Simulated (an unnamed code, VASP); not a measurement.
**Sr: VASP beside the unnamed code**

```
CELL_PARAMETERS angstrom
4.15446 0.00000 0.00000
-2.07723 3.59787 0.00000
0.00000 0.00000 6.80762
ATOMIC_POSITIONS crystal
Sr 0.33333 0.66667 0.25000
Sr 0.66667 0.33333 0.75000
```

Alike in both runs: task single point; functional PBE; k mesh 10 × 10 × 5; occupations fermi-dirac, width 0.1 eV; no spin polarisation.

|  | VASP | unnamed code |
| --- | --- | --- |
| version | VASP 6.6.1 | unnamed code |
| potentials or method | VASP PAW PBE potentials, release 64 (Sr_sv) | plane waves (420 eV) with PAW, scalar-relativistic |
| plane-wave cutoff (eV) | 520 | 420 |
| valence electrons in the cell | 20 | 20 |

|  | VASP | unnamed code | unnamed code less VASP |
| --- | --- | --- | --- |
| pressure (GPa) | 1.1 | 1.1 | -0.01 |

The functional is the same, so the differences come from potentials, cutoffs and numerics.

Cost of the runs:

|  | VASP | unnamed code |
| --- | --- | --- |
| wall time | not given | 5.3 s |
| run on | 1 core | 1 thread |
| processor | AMD EPYC 9R45 (Zen 5) | Intel Xeon Platinum 8259CL (Skylake/Cascade Lake) |
| launch command | `mpirun -np 1 vasp_std > vasp.out` | `dft run input.yaml --threads 1 --pin off --max-ram 3584MiB --backend cpu --events-out ev --progress --plain --runs-dir out` |

Each time is that of a single run on a host shared with other jobs, which can slow it. A time includes anything else that the run computed. The unnamed code was a development build. These times show the scale of the cost.
